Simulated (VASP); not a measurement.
Set up this calculation in VASP 6.6.1, as the native input.

| Item | Value |
| --- | --- |
| Task | single point |
| Functional | PBE |
| Potentials or basis | VASP PAW PBE potentials, release 64 (Be, C) |
| Cutoff | 520 eV |
| k mesh | 6 × 6 × 6 |
| Occupations | gaussian, width 0.02 eV |
| Spin | no spin polarisation |
| Dipole correction | no |
| k mesh for the DOS | 9 × 9 × 9 |
| Occupations for the DOS | tetrahedron |
| Further INCAR settings | ALGO = Normal; EDIFF = 1e-06 |

The system is Be2C.

```xyz
9
Lattice="-3.2800 3.2800 3.2800 3.2800 -3.2800 3.2800 3.2800 3.2800 -3.2800" Properties=species:S:1:pos:R:3 pbc="T T T"
Be    1.6400    0.0000    3.2800
Be    1.6400    3.2800    0.0000
Be    3.2800    0.0000    1.6400
Be    0.0000    3.2800    1.6400
Be    3.2800    1.6400    0.0000
Be    0.0000    1.6400    3.2800
C     0.0000    3.2800    0.0000
C     0.0000    0.0000    3.2800
C     3.2800    0.0000    0.0000
```

The input as run:

POSCAR

```
Be2C
1.0
   -3.2799690770      3.2799690770      3.2799690770
    3.2799690770     -3.2799690770      3.2799690770
    3.2799690770      3.2799690770     -3.2799690770
Be C
6 3
Direct
    0.5000000000      0.7500000000      0.2500000000
    0.5000000000      0.2500000000      0.7500000000
    0.2500000000      0.7500000000      0.5000000000
    0.7500000000      0.2500000000      0.5000000000
    0.2500000000      0.5000000000      0.7500000000
    0.7500000000      0.5000000000      0.2500000000
    0.5000000000      0.0000000000      0.5000000000
    0.5000000000      0.5000000000      0.0000000000
    0.0000000000      0.5000000000      0.5000000000
```

INCAR.step1

```
SYSTEM = Be2C
PREC = Accurate ; ENCUT = 520
EDIFF = 1E-6 ; ISMEAR = 0
SIGMA = 0.02 ; LREAL = .FALSE.
LASPH = .TRUE. ; NELM = 100
ALGO = Normal ; ISIF = 2
LWAVE = .FALSE. ; LCHARG = .TRUE.
GGA = PE ; NBANDS = 22
```

KPOINTS.step1

```
regular mesh
0
G
  6 6 6
  0 0 0
```

INCAR.step2

```
SYSTEM = Be2C
PREC = Accurate ; ENCUT = 520
EDIFF = 1E-6 ; ISMEAR = -5
SIGMA = 0.02 ; LREAL = .FALSE.
LASPH = .TRUE. ; NELM = 100
ALGO = Normal ; ISIF = 2
LWAVE = .FALSE. ; LCHARG = .FALSE.
GGA = PE ; LORBIT = 10
NEDOS = 1001 ; ICHARG = 11
```

KPOINTS.step2

```
regular mesh
0
G
  9 9 9
  0 0 0
```

Potentials or basis: VASP PAW PBE potentials, release 64 (Be, C).

Launch:

```bash
$ cat potpaw_PBE.64/Be/POTCAR potpaw_PBE.64/C/POTCAR > POTCAR
$ cp INCAR.step1 INCAR
$ cp KPOINTS.step1 KPOINTS
$ mpirun -np 1 vasp_std > vasp.out
$ cp INCAR.step2 INCAR
$ cp KPOINTS.step2 KPOINTS
$ mpirun -np 1 vasp_std > vasp.out
```

Results of the run:

| Property | Result |
| --- | --- |
| Valence electrons inside the program's atomic spheres | Be 1.27; C 2.52 |

Run time: 69 s on 1 thread of Intel(R) Xeon(R) 6975P-C (Granite Rapids), on a shared host, peak memory 0.26 GiB.
